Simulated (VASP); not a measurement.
A run of VASP 6.6.1 is set up as follows.

INCAR

```
SYSTEM = BAs
  PREC = Accurate
  ENCUT = 500
  EDIFF = 1E-8
  ISMEAR = 1
  SIGMA = 0.1
  LREAL = .FALSE.
  LASPH = .TRUE.
  NELM = 200
  ALGO = Normal
  ISIF = 2
  LWAVE = .FALSE.
  LCHARG = .FALSE.
  ISPIN = 2
  MAGMOM = 0.26 0
  LORBIT = 11
  GGA = RE
  NBANDS = 15
  IBRION = 8
  NSW = 1
  GGA_COMPAT = .FALSE.
```

Contents of KPOINTS:

```
regular mesh
0
G
  8 8 8
  0 0 0
```

POSCAR

```
BAs
1.0
    0.0000000000      2.3885000000      2.3885000000
    2.3885000000      0.0000000000      2.3885000000
    2.3885000000      2.3885000000      0.0000000000
As B
1 1
Direct
    0.7500000000      0.7500000000      0.7500000000
    0.0000000000      0.0000000000      0.0000000000
```

Potentials or basis: VASP PAW PBE potentials, release 64 (As, B).

Launch:

```bash
$ cat potpaw_PBE.64/As/POTCAR potpaw_PBE.64/B/POTCAR > POTCAR
$ mpirun -np 1 vasp_std > vasp.out
```

Problem. Predict the highest phonon frequency at Γ, LO-TO splitting left out.

Solution. 693 cm⁻¹.

Problem. What does it give for the net moment?

Solution. 0.00 μB per cell.

Phonon frequencies in cm⁻¹ (negative: imaginary):
| q point | frequencies |
| --- | --- |
| (0.000, 0.000, 0.000) | 0 0 0 693 693 693 |

Caveat: the cell stands under pressure or tension, which shifts response properties.

Cost: the revPBE phonon run behind this took 4.8 min of wall time on one MPI rank of Intel Xeon Platinum 8259CL (Skylake/Cascade Lake). The host was shared, so the time is rough.
